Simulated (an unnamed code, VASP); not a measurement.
# One calculation of KBr, two programs

INCAR

```
SYSTEM = KBr
ALGO = Normal ; EDIFF = 1E-6
ENCUT = 520 ; GGA = PE
ISIF = 2 ; ISMEAR = 0
LASPH = .True. ; LCHARG = .False.
LREAL = .False. ; LWAVE = .False.
NBANDS = 15 ; NELM = 60
PREC = Accurate ; SIGMA = 0.05
```

Contents of KPOINTS:

```
k-points
0
Gamma
  6 6 6
  0 0 0
```

File POSCAR:

```
KBr
1.0
    0.0000000000      3.2101875000      3.2925000000
    3.2101875000      0.0000000000      3.2925000000
    3.2101875000      3.2101875000      0.0000000000
K Br
1 1
Direct
    0.0000000000      0.0000000000      0.0000000000
    0.5000000000      0.5000000000      0.5000000000
```

Input for the unnamed code:

```yaml
crystal:
  lattice:
    - [0.0, 3.2101875, 3.2925]
    - [3.2101875, 0.0, 3.2925]
    - [3.2101875, 3.2101875, 0.0]
  atoms:
    - { symbol: K, position: [0.0, 0.0, 0.0] }
    - { symbol: Br, position: [0.5, 0.5, 0.5] }
basis:
  ecutwfc: 420
kpoints:
  mp_grid: { grid: [6, 6, 6] }
hamiltonian:
  xc: pbe
scf:
  occupations: { method: gaussian, width: 0.05 }
output:
  forces: true
  stress: true
  eigenvalues: true
```

Change from the starting cell: strain -0.0250 x Voigt [1, 1, 0, 0, 0, 0], atoms carried along.

Alike in both runs: task single point; functional PBE; k mesh 6 × 6 × 6; occupations gaussian, width 0.05 eV; no spin polarisation.

```csv
,VASP,unnamed code
version,VASP 6.6.1,unnamed code
potentials or method,"VASP PAW PBE potentials, release 64 (K_sv, Br)","scalar-relativistic, plane waves, PAW"
plane-wave cutoff (eV),520,420
valence electrons in the cell,16,16
```

The unnamed code gave:

```
gap on the k mesh at the Fermi level (eV)                     : 4.59
least direct gap on the mesh (eV)                             : 4.59
pressure (GPa)                                                : 1.9
traceless stress, the component that is largest in VASP (GPa) : -0.71
```

Question: Estimate VASP's values.

Answer: gap on the k mesh at the Fermi level (eV): 4.59; least direct gap on the mesh (eV): 4.59; pressure (GPa): 1.9; traceless stress, the component that is largest in VASP (GPa): -0.72.

Run times:

|  | unnamed code | VASP |
| --- | --- | --- |
| wall time | 1.9 s | not given |
| run on | 1 thread | 1 core |
| processor | not recorded | Intel Xeon 6975P-C (Granite Rapids) |
| launch command | `dft run input.yaml --threads 1 --pin off --max-ram 1228MiB --backend cpu --events-out ev --progress --plain --runs-dir out` | `mpirun -np 1 vasp_std > vasp.out` |

Each run was timed once on a host shared with other jobs, which can slow it. A run may also have computed things that aren't shown. The unnamed code was a development build. These times show the scale of the cost.
